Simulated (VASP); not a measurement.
# AlGa7O12 (Pm) in VASP: single point with PBE

Aim: the single point of AlGa7O12 with PBE.

All numbers are computed with VASP 6.6.1; they aren't measurements. Logs are shortened: lines on timing, memory, paths and dates and some standing lists are left out, and cuts for length are marked.

### Step 1. The cell of the first run

The structure is monoclinic, space group Pm (No. 6). The conventional cell has a = 5.788 Å, b = 3.037 Å, c = 12.198 Å, α = 90.00°, β = 103.56°, γ = 90.00°. Within 2.4 Å of Ga (site symmetry m) lie 4 O at 1.83 to 1.87 Å. Within 2.4 Å of Ga (site symmetry m) lie 4 O at 1.84 to 1.87 Å. Within 2.6 Å of Ga (site symmetry m) lie 6 O at 1.93 to 2.08 Å. Ga (site symmetry m) has 4 O at 1.84 to 1.88 Å within 2.4 Å. Within 2.4 Å of Ga (site symmetry m) lie 4 O at 1.84 to 1.87 Å. Ga (site symmetry m) has 6 O at 1.94 to 2.07 Å within 2.6 Å. Ga (site symmetry m) has 6 O at 1.94 to 2.08 Å within 2.6 Å. Within 2.5 Å of Al (site symmetry m) lie 6 O at 1.86 to 2.04 Å.

### Step 2. Single point, PBE

INCAR reads:

```
PREC = Accurate
ENCUT = 600
EDIFF = 1E-6
ISMEAR = 0
SIGMA = 0.01
LREAL = False
LASPH = True
NELM = 120
ALGO = Normal
ISIF = 2
LWAVE = False
LCHARG = False
GGA = PE
NBANDS = 99
GGA_COMPAT = False
```

KPOINTS reads:

```
regular mesh
0
Gamma
  1 4 2
```

POSCAR reads:

```
AlGa7O12
1.0
   12.2139999392      0.0000000000     -0.0012191027
    0.0000000000      3.0371000000      0.0000000000
   -1.3865508309      0.0000000000      5.6191764763
Ga Al O
7 1 12
Direct
    0.0895806177      0.0000000000      0.7932299562
    0.9073075843      0.0000000000      0.2029110824
    0.3433201259      0.0000000000      0.6879147590
    0.5939072288      0.5000000000      0.8000693980
    0.4140714074      0.5000000000      0.2087076856
    0.1592465447      0.5000000000      0.3139482452
    0.8386675912      0.5000000000      0.6813207719
    0.6588383710      0.0000000000      0.3157921043
    0.1646498128      0.0000000000      0.1082261940
    0.8311016897      0.0000000000      0.8875505861
    0.1737713050      0.0000000000      0.5628235856
    0.8212824957      0.0000000000      0.4306005110
    0.5020534471      0.0000000000      0.2591551553
    0.5060248606      0.0000000000      0.7460268293
    0.6633557387      0.5000000000      0.1193240809
    0.3366739838      0.5000000000      0.8940502887
    0.6710468346      0.5000000000      0.5552010711
    0.3285063399      0.5000000000      0.4376464168
    0.9950006611      0.5000000000      0.2547457687
    0.0015933601      0.5000000000      0.7407555099
```

Potentials or basis: VASP PAW PBE potentials, release 64 (Ga_d, Al, O).

Launch:

```sh
$ cat potpaw_PBE.64/Ga_d/POTCAR potpaw_PBE.64/Al/POTCAR potpaw_PBE.64/O/POTCAR > POTCAR
$ mpirun -np 1 vasp_std > vasp.out
```

OUTCAR:

```text
PREC = Accurate
   ENCUT = 600
   EDIFF = 1E-6
   ISMEAR = 0
   LREAL = False
   LASPH = True
   NELM = 120
   ISIF = 2
   GGA = PE

 ion  position               nearest neighbor table
   1  0.090  0.000  0.793-   9 1.83  20 1.84  20 1.84  11 1.87
   2  0.907  0.000  0.203-  10 1.84  19 1.84  19 1.84  12 1.87
   3  0.343  0.000  0.688-  14 1.93  16 1.94  16 1.94  11 2.02  18 2.08  18 2.08
   4  0.594  0.500  0.800-  15 1.84  14 1.84  14 1.84  17 1.88
   5  0.414  0.500  0.209-  16 1.84  13 1.84  13 1.84  18 1.87
   6  0.159  0.500  0.314-   9 1.94   9 1.94  19 1.95  18 2.02  11 2.07  11 2.07
   7  0.839  0.500  0.681-  20 1.94  10 1.95  10 1.95  17 2.00  12 2.08  12 2.08   8 3.06   8 3.06

   8  0.659  0.000  0.316-  13 1.86  15 1.91  15 1.91  12 1.94  17 2.04  17 2.04   7 3.06   7 3.06

   9  0.165  0.000  0.108-   1 1.83   6 1.94   6 1.94
  10  0.831  0.000  0.888-   2 1.84   7 1.95   7 1.95
  11  0.174  0.000  0.563-   1 1.87   3 2.02   6 2.07   6 2.07
  12  0.821  0.000  0.431-   2 1.87   8 1.94   7 2.08   7 2.08
  13  0.502  0.000  0.259-   5 1.84   5 1.84   8 1.86
  14  0.506  0.000  0.746-   4 1.84   4 1.84   3 1.93
  15  0.663  0.500  0.119-   4 1.84   8 1.91   8 1.91
  16  0.337  0.500  0.894-   5 1.84   3 1.94   3 1.94
  17  0.671  0.500  0.555-   4 1.88   7 2.00   8 2.04   8 2.04
  18  0.329  0.500  0.438-   5 1.87   6 2.02   3 2.08   3 2.08
  19  0.995  0.500  0.255-   2 1.84   2 1.84   6 1.95
  20  0.002  0.500  0.741-   1 1.84   1 1.84   7 1.94

  LATTYP: Found a simple monoclinic cell.
 ALAT       =     5.7877169487
 B/A-ratio  =     0.5247492279
 C/A-ratio  =     2.1075943717
 COS(beta)  =    -0.2344986357

  Lattice vectors:

 A1 = (  -1.3865508309,   0.0000000000,   5.6191764763)
 A2 = (   0.0000000000,   3.0371000000,   0.0000000000)
 A3 = ( -10.8274491083,   0.0000000000,  -5.6179573736)

Analysis of symmetry for initial positions (statically):
=====================================================================
 Subroutine PRICEL returns:
 Original cell was already a primitive cell.

 Routine SETGRP: Setting up the symmetry group for a
 simple monoclinic supercell.

 Subroutine GETGRP returns: Found  2 space group operations
 (whereof  2 operations were pure point group operations)
 out of a pool of  4 trial point group operations.

The static configuration has the point symmetry C_1h.

Analysis of symmetry for dynamics (positions and initial velocities):
=====================================================================
 Subroutine PRICEL returns:
 Original cell was already a primitive cell.

 Routine SETGRP: Setting up the symmetry group for a
 simple monoclinic supercell.

 Subroutine GETGRP returns: Found  2 space group operations
 (whereof  2 operations were pure point group operations)
 out of a pool of  4 trial point group operations.

The dynamic configuration has the point symmetry C_1h.

 Subroutine INISYM returns: Found  2 space group operations
 (whereof  2 operations are pure point group operations),
 and found     1 'primitive' translations

----------------------------------------------------------------------------------------

                                     Primitive cell

  volume of cell :     208.4390

  direct lattice vectors                    reciprocal lattice vectors
    12.213999939  0.000000000 -0.001219103     0.081875277  0.000000000  0.020203002
     0.000000000  3.037100000  0.000000000     0.000000000  0.329261467  0.000000000
    -1.386550831  0.000000000  5.619176476     0.000017763  0.000000000  0.177966404

  length of vectors
    12.214000000  3.037100000  5.787716949     0.084331028  0.329261467  0.177966405

  position of ions in fractional coordinates (direct lattice)
     0.089580618  0.000000000  0.793229956
     0.907307584  0.000000000  0.202911082
     0.343320126  0.000000000  0.687914759
     0.593907229  0.500000000  0.800069398
     0.414071407  0.500000000  0.208707686
     0.159246545  0.500000000  0.313948245
[... 12 lines left out ...]
     0.995000661  0.500000000  0.254745769
     0.001593360  0.500000000  0.740755510

  ion indices of the primitive-cell ions
   primitive index   ion index
                 1           1
                 2           2
                 3           3
                 4           4
                 5           5
                 6           6
[... 12 lines left out ...]
                19          19
                20          20

----------------------------------------------------------------------------------------

 KPOINTS: regular mesh

Automatic generation of k-mesh.
 Grid dimensions read from file:
 generate k-points for:    1    4    2

 Generating k-lattice:

  Cartesian coordinates                     Fractional coordinates (reciprocal lattice)
     0.081875277  0.000000000  0.020203002     1.000000000  0.000000000  0.000000000
     0.000000000  0.082315367  0.000000000     0.000000000  0.250000000  0.000000000
     0.000008882  0.000000000  0.088983202    -0.000000000  0.000000000  0.500000000

  Length of vectors
     0.084331028  0.082315367  0.088983202

  Shift w.r.t. Gamma in fractional coordinates (k-lattice)
     0.000000000  0.000000000  0.000000000

 Subroutine IBZKPT returns following result:
 ===========================================

 Found      6 irreducible k-points:

 Following reciprocal coordinates:
            Coordinates               Weight
  0.000000  0.000000  0.000000      1.000000
  0.000000  0.250000  0.000000      2.000000
  0.000000  0.500000  0.000000      1.000000
  0.000000  0.000000  0.500000      1.000000
  0.000000  0.250000  0.500000      2.000000
  0.000000  0.500000  0.500000      1.000000
   k-points           NKPTS =      6   k-points in BZ     NKDIM =      6   number of bands    NBANDS=     99
   number of dos      NEDOS =    301   number of ions     NIONS =     20
   total plane-waves  NPLWV = 112896
   dimension x,y,z NGX =    98 NGY =   24 NGZ =   48
   dimension x,y,z NGXF=   196 NGYF=   48 NGZF=   96
   ions per type =               7   1  12
   NGX,Y,Z   is equivalent  to a cutoff of  13.34, 13.14, 13.79 a.u.
   NGXF,Y,Z  is equivalent  to a cutoff of  26.68, 26.27, 27.57 a.u.
 SYSTEM =  unknown system
   PREC   = accura    normal or accurate (medium, high low for compatibility)
   ISTART =      0    job   : 0-new  1-cont  2-samecut
   ICHARG =      2    charge: 1-file 2-atom 10-const
   ISPIN  =      1    spin polarized calculation?
   LNONCOLLINEAR =      F non collinear calculations
   LSORBIT =      F    spin-orbit coupling
   LASPH  =      T    aspherical Exc in radial PAW
   ENCUT  =  600.0 eV  44.10 Ry    6.64 a.u.  24.39  6.07 11.56*2*pi/ulx,y,z
   NELM   =    120;   NELMIN=  2; NELMDL= -5     # of ELM steps
   EDIFF  = 0.1E-05   stopping-criterion for ELM
   LREAL  =      F    real-space projection
   EDIFFG = 0.1E-04   stopping-criterion for IOM
   NSW    =      0    number of steps for IOM
   IBRION =     -1    ionic relax: 0-MD 1-quasi-New 2-CG
   NFREE  =      0    steps in history (QN), initial steepest desc. (CG)
   ISIF   =      2    stress and relaxation
   ISYM   =      2    0-nonsym 1-usesym 2-fastsym
   POTIM  = 0.5000    time-step for ionic-motion
   TEBEG  =    0.0;   TEEND  =   0.0 temperature during run
   PSTRESS=    0.0 pullay stress
   NELECT =     166.0000    total number of electrons
   NUPDOWN=      -1.0000    fix difference up-down
   EMIN   =  10.00;   EMAX   =-10.00  energy-range for DOS
   EFERMI =   0.00;   METHOD = LEGACY
   ISMEAR =     0;   SIGMA  =   0.01  broadening in eV -4-tet -1-fermi 0-gaus
   EFERMI_NEDOS =   21; number of points for ismear=-14 and -15
   IALGO  =     38    algorithm
   IMIX   =      4    mixing-type and parameters
     AMIX     =   0.40;   BMIX     =  1.00
     AMIX_MAG =   1.60;   BMIX_MAG =  1.00
  volume/ion in A,a.u.               =      10.42        70.33
  Fermi-wavevector in a.u.,A,eV,Ry     =   1.517462  2.867588 31.330018  2.302691
  Thomas-Fermi vector in A             =   2.626714
   LORBIT       =      0    0 simple, 1 ext, 2 COOP (PROOUT), +10 PAW based schemes
   GGA     = PE    functional components
   LHFCALC =     F    Hartree Fock is set to
   AEXX    =    0.0000 exact exchange contribution
   IVDW    =     0    specifies the selected vdW correction
   LEPSILON=     F    determine dielectric tensor
   LRPA    =     F    only Hartree local field effects (RPA)
 non-spin polarized calculation
 Gauss-broadening in eV      SIGMA  =   0.01
  energy-cutoff  :      600.00
  volume of cell :      208.44
 maximum number of plane-waves:      7000
 NGX is ok and might be reduce to    98

 number of electron     166.0000052 magnetization

 Free energy of the ion-electron system (eV)
  ---------------------------------------------------
  ext. energy  EPLUGINS =         0.00000000
  ---------------------------------------------------
  free energy    TOTEN  =      -122.86382135 eV

  energy without entropy =     -122.86382135  energy(sigma->0) =     -122.86382135

 E-fermi :   4.0740     XC(G=0): -11.5256

 val. band max:        4.0207981406   @ k =   0.0000   0.0000   0.0000
 cond. band min:       6.4947448432   @ k =   0.0000   0.0000   0.0000
 fundamental gap:      2.4739467026
 Fermi energy:         4.0739950025

 k-point     1 :       0.0000    0.0000    0.0000
  band No.  band energies     occupation
      1     -14.9373      2.00000
      2     -14.5880      2.00000
      3     -14.4105      2.00000
      4     -13.7936      2.00000
      5     -13.7425      2.00000
      6     -13.6821      2.00000
[... 87 lines left out ...]
     94      12.4625      0.00000
     95      12.8715      0.00000

 k-point     2 :       0.0000    0.2500    0.0000
  band No.  band energies     occupation
      1     -14.5142      2.00000
      2     -14.2176      2.00000
      3     -14.1053      2.00000
      4     -13.6513      2.00000
      5     -13.6103      2.00000
      6     -13.5150      2.00000
[... 381 lines left out ...]
     94      13.2790      0.00000
     95      13.5933      0.00000

 k-point     6 :       0.0000    0.5000    0.5000
  band No.  band energies     occupation
      1     -13.7065      2.00000
      2     -13.6326      2.00000
      3     -13.6265      2.00000
      4     -13.5672      2.00000
      5     -13.5080      2.00000
      6     -13.4513      2.00000
[... 87 lines left out ...]
     94      12.8530      0.00000
     95      13.0739      0.00000
 [bands above 95 left out]

------------------------ aborting loop because EDIFF is reached ----------------------------------------

  FORCE on cell =-STRESS in cart. coord.  units (eV):
  Direction    XX          YY          ZZ          XY          YZ          ZX
  --------------------------------------------------------------------------------------
  -------------------------------------------------------------------------------------
  Total        7.9200605      7.8830381      9.0694997      0.0000000      0.0000000     -0.0110763
  in kB       60.8779616     60.5933868     69.7131860      0.0000000      0.0000000     -0.0851382
  external PRESSURE =      63.7281781 kB  Pullay stress =       0.0000000 kB

 VOLUME and BASIS-vectors are now :
 -----------------------------------------------------------------------------
  energy-cutoff  :      600.00
  volume of cell :      208.44
      direct lattice vectors                 reciprocal lattice vectors
    12.213999939  0.000000000 -0.001219103     0.081875277  0.000000000  0.020203002
     0.000000000  3.037100000  0.000000000     0.000000000  0.329261467  0.000000000
    -1.386550831  0.000000000  5.619176476     0.000017763  0.000000000  0.177966404

 POSITION                                       TOTAL-FORCE (eV/Angst)
 -----------------------------------------------------------------------------------
     -0.00572      0.00000      4.45719         0.047654      0.000000      0.009775
     10.80051      0.00000      1.13909        -0.048406      0.000000     -0.010512
      3.23948      0.00000      3.86510         0.006106      0.000000      0.001325
      6.14465      1.51855      4.49501         0.052017      0.000000      0.009840
      4.76808      1.51855      1.17226        -0.035305      0.000000     -0.007164
      1.50973      1.51855      1.76394        -0.009045      0.000000      0.003378
[... 12 lines left out ...]
     11.79972      1.51855      1.43025         0.046175      0.000000      0.027112
     -1.00763      1.51855      4.16243        -0.041993      0.000000     -0.026032
 -----------------------------------------------------------------------------------
    total drift:                                0.003316      0.000000      0.000754

  FREE ENERGIE OF THE ION-ELECTRON SYSTEM (eV)
  ---------------------------------------------------
  free  energy   TOTEN  =      -122.8638213458 eV

  energy  without entropy=     -122.8638213458  energy(sigma->0) =     -122.86382135
```

It took 6.6 min on 1 thread of Intel Xeon 8481C, shared host; peak memory 0.39 GiB.

Results:

```
Free energy            : -122.8638 eV
Pressure               : 6.4 GPa
Largest force          : 0.197 eV/Å
Band gap on the k mesh : 2.47 eV
```

Forces in eV/Å, atoms in the order of the input:
```
Ga   0.048  0.000  0.010
Ga  -0.048  0.000 -0.011
Ga   0.006  0.000  0.001
Ga   0.052  0.000  0.010
Ga  -0.035  0.000 -0.007
Ga  -0.009  0.000  0.003
Ga   0.022  0.000 -0.008
Al  -0.001  0.000 -0.010
O    0.127  0.000 -0.071
O   -0.130  0.000  0.068
O   -0.043  0.000  0.034
O   -0.075  0.000 -0.071
O    0.189  0.000  0.053
O   -0.038  0.000 -0.028
O    0.069  0.000  0.107
O   -0.135  0.000  0.066
O   -0.041  0.000 -0.114
O    0.040  0.000 -0.033
O    0.046  0.000  0.027
O   -0.042  0.000 -0.026
```

Stress tensor (GPa, compression positive):
```
 6.09  0.00 -0.01
 0.00  6.06  0.00
-0.01  0.00  6.97
```

Levels at points of the mesh, in eV from the valence-band top:
| k point | band 79 | band 80 | band 81 | band 82 | band 83 | band 84 | band 85 | band 86 | band 87 | band 88 |
| --- | --- | --- | --- | --- | --- | --- | --- | --- | --- | --- |
| (0.00, 0.00, 0.00) | -0.64 | -0.40 | -0.33 | -0.20 | 0.00 | 2.47 | 4.56 | 4.84 | 5.60 | 5.85 |
| (0.00, 0.50, 0.00) | -0.77 | -0.61 | -0.51 | -0.19 | -0.12 | 5.65 | 6.09 | 6.47 | 6.53 | 6.94 |
| (0.00, 0.00, 0.50) | -0.69 | -0.61 | -0.56 | -0.32 | 0.00 | 4.72 | 4.83 | 5.26 | 5.28 | 6.23 |
| (0.00, 0.50, 0.50) | -0.95 | -0.89 | -0.84 | -0.67 | -0.62 | 6.70 | 6.82 | 6.83 | 7.57 | 7.58 |

Caveat: the k points lie up to 0.56 Å⁻¹ apart.
